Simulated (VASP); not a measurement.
Set up this calculation in VASP 6.6.1, as the native input.

- Task: single point
- Functional: PBE
- Dispersion: D3(BJ)
- Potentials or basis: VASP PAW PBE potentials, release 64 (O, C, S)
- Cutoff: 520 eV
- k mesh: 4 × 4 × 1
- Occupations: gaussian, width 0.1 eV
- Spin: no spin polarisation
- Dipole correction: yes
- Further INCAR settings: ALGO = Normal; EDIFF = 1e-06; NBANDS = 15; NELMDL = -8

The structure of OCS lies in POSCAR:

```
CSO
1.0
    5.4313155572      0.0000000000      0.0000000000
    0.0000000000      5.4313155572      0.0000000000
    0.0000000000      0.0000000000     26.3130800919
O C S
1 1 1
Direct
    0.3932870658      0.2499305636      0.6259748632
    0.4257607932      0.2499602777      0.5816966905
    0.7668303562      0.7499631723      0.5765766890
```

One way to write it, as run:

INCAR

```
PREC = Accurate
ENCUT = 520
EDIFF = 1E-6
ISMEAR = 0
SIGMA = 0.1
LREAL = F
LASPH = T
NELM = 120
ALGO = Normal
ISIF = 2
LWAVE = F
LCHARG = T
LDIPOL = T
IDIPOL = 3
DIPOL = 0.5 0.5 0.595
GGA = PE
IVDW = 12
LELF = T
LVHAR = T
LVACPOTAV = T
NBANDS = 15
GGA_COMPAT = F
NELMDL = -8
```

KPOINTS

```
regular mesh
0
Gamma
  4 4 1
```

Potentials or basis: VASP PAW PBE potentials, release 64 (O, C, S).

Run with:

```console
$ cat potpaw_PBE.64/O/POTCAR potpaw_PBE.64/C/POTCAR potpaw_PBE.64/S/POTCAR > POTCAR
$ mpirun -np 1 vasp_std > vasp.out
```

It gave:

* Largest force: 3.485 eV/Å
* Gap between the frontier levels: zero (bands 8 and 9 overlap by 0.01 eV)
* Dispersion energy per atom: -0.033 eV

It took 6.2 min on 1 thread of Intel Xeon 8259CL (shared host), peak memory 0.73 GiB.
